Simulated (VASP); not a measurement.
Wanted: the native input for a VASP 6.6.1 run.

- Task: single point
- Functional: LDA
- Potentials or basis: VASP PAW LDA potentials, release 64 (V_sv, Ru_pv)
- Cutoff: 500 eV
- k mesh: 9 × 9 × 9
- Occupations: fermi-dirac, width 0.05 eV
- Spin: collinear spin, antiferromagnetic start
- Starting moments: [2.0, -2.0] μB
- Dipole correction: no
- Further INCAR settings: ALGO = Normal; EDIFF = 1e-06; NBANDS = 24

The structure of VRu lies in POSCAR:

```
VRu
1.0
    2.9900000000      0.0000000000      0.0000000000
    0.0000000000      2.9900000000      0.0000000000
    0.0000000000      0.0000000000      2.9900000000
V Ru
1 1
Direct
    0.5000000000      0.5000000000      0.5000000000
    0.0000000000      0.0000000000      0.0000000000
```

These files were run (other wordings do the same):

INCAR

```
SYSTEM = VRu
PREC = Accurate ; ENCUT = 500
EDIFF = 1E-6 ; ISMEAR = -1
SIGMA = 0.05 ; LREAL = .False.
LASPH = .True. ; NELM = 200
ALGO = Normal ; ISIF = 2
LWAVE = .False. ; LCHARG = .False.
ISPIN = 2 ; MAGMOM = 2 -2
LORBIT = 11 ; LMAXMIX = 4
GGA = CA ; NBANDS = 24
GGA_COMPAT = .False.
```

KPOINTS

```
regular mesh
0
Gamma
  9 9 9
  0 0 0
```

Potentials or basis: VASP PAW LDA potentials, release 64 (V_sv, Ru_pv).

The run is started by

```sh
$ cat potpaw_LDA.64/V_sv/POTCAR potpaw_LDA.64/Ru_pv/POTCAR > POTCAR
$ mpirun -np 1 vasp_std > vasp.out
```

It gave:

The pressure is -10.4 GPa, the net moment is 0.01 μB per cell and the valence electrons inside the program's atomic spheres are V 11.63; Ru 12.73.

Caveat: the cell stands under tension; an empty level that is flat over the whole mesh can mark a ghost state of the potentials, or a narrow d or f band; the moments typed at the start vanished in this run.

Run time: 33 s on 1 thread of Intel(R) Xeon(R) Processor (Emerald Rapids), on a shared host, peak memory 0.16 GiB.
